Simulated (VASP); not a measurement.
A run of VASP 6.6.1 is set up as follows.

INCAR

```
SYSTEM = Ca3HgI
PREC = Accurate
ENCUT = 500
EDIFF = 1E-6
ISMEAR = -1
SIGMA = 0.1
LREAL = .False.
LASPH = .True.
NELM = 120
ALGO = Normal
ISIF = 2
LWAVE = .False.
LCHARG = .True.
GGA = PE
LELF = .True.
LVHAR = .True.
NBANDS = 60
GGA_COMPAT = .False.
```

File KPOINTS:

```
regular mesh
0
Gamma
  3 3 3
  0 0 0
```

Contents of POSCAR:

```
Ca3HgI
1.0
    3.4708280000      6.0116460000      0.0000000000
   -3.4708280000      6.0116460000      0.0000000000
    0.0000000000      0.0000000000      6.5530550000
I Ca Hg
2 6 2
Direct
    0.3333000000      0.3334000000      0.2500000000
    0.6666000000      0.6667000000      0.7500000000
    0.3300000000      0.6700000000      0.0000000000
    0.3300000000      0.0000000000      0.5000000000
    0.0000000000      0.3300000000      0.0000000000
    0.6700000000      0.3300000000      0.5000000000
    0.6700000000      0.0000000000      0.0000000000
    0.0000000000      0.6700000000      0.5000000000
    0.0000000000      0.0000000000      0.2500000000
    0.0000000000      0.0000000000      0.7500000000
```

Potentials or basis: VASP PAW PBE potentials, release 64 (I, Ca_sv, Hg).

Command:

```bash
$ cat potpaw_PBE.64/I/POTCAR potpaw_PBE.64/Ca_sv/POTCAR potpaw_PBE.64/Hg/POTCAR > POTCAR
$ mpirun -np 1 vasp_std > vasp.out
```

Q: What does it give for the pressure?

A: 15.5 GPa.

Q: Predict the largest force.

A: 0.675 eV/Å.

Q: What does it give for the band gap on the k mesh?

A: Zero (bands 49 and 50 overlap by 0.07 eV).

Stress tensor (GPa, compression positive):
```
15.05  0.00  0.00
 0.00 15.05  0.00
 0.00  0.00 16.43
```

Caveat: the cell stands under pressure; spin-orbit coupling is left out, which moves the levels of the heavy elements.

The PBE single point behind this (10 atoms in its input) took 3.8 min on one MPI rank of Intel Xeon 8481C. The host was shared, so the time is rough.
